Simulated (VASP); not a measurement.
Set up this calculation in VASP 6.6.1, as the native input.

- Task: single point
- Functional: PBE
- Potentials or basis: VASP PAW PBE potentials, release 64 (Cd, Hg, Te)
- Cutoff: 520 eV
- k mesh: 8 × 8 × 4
- Occupations: gaussian, width 0.01 eV
- Spin: no spin polarisation
- Dipole correction: no
- Further INCAR settings: ALGO = Normal; EDIFF = 1e-07; NBANDS = 46

The structure of Cd3HgTe4 lies in POSCAR:

```
Cd3HgTe4
1.0
    4.6873538000      0.0000000000      0.0000000000
    0.0000000000      4.6873538000      0.0000000000
    0.0000000000      0.0000000000     13.2426444000
Cd Hg Te
3 1 4
Direct
    0.0000000000      0.0000000000      0.7495210000
    0.0000000000      0.0000000000      0.2504790000
    0.5000000000      0.5000000000      0.5000000000
    0.5000000000      0.5000000000      0.0000000000
    0.5000000000      0.0000000000      0.8739640000
    0.0000000000      0.5000000000      0.1260360000
    0.5000000000      0.0000000000      0.3752770000
    0.0000000000      0.5000000000      0.6247230000
```

One way to write it, as run:

INCAR

```
PREC = Accurate
ENCUT = 520
EDIFF = 1E-7
ISMEAR = 0
SIGMA = 0.01
LREAL = False
LASPH = True
NELM = 80
ALGO = Normal
ISIF = 2
LWAVE = False
LCHARG = True
GGA = PE
LELF = True
LVHAR = True
NBANDS = 46
```

KPOINTS

```
regular mesh
0
Gamma
  8 8 4
```

Potentials or basis: VASP PAW PBE potentials, release 64 (Cd, Hg, Te).

Command:

```sh
$ cat potpaw_PBE.64/Cd/POTCAR potpaw_PBE.64/Hg/POTCAR potpaw_PBE.64/Te/POTCAR > POTCAR
$ mpirun -np 1 vasp_std > vasp.out
```

Results of the run:

```json
{
 "Pressure": "0.1 GPa",
 "Band gap on the k mesh": "0.18 eV"
}
```

Caveat: spin-orbit coupling is left out, which moves the levels of the heavy elements.

It took 14 min on 1 thread of Intel Xeon 8481C, with other jobs on the host, peak memory 0.71 GiB.
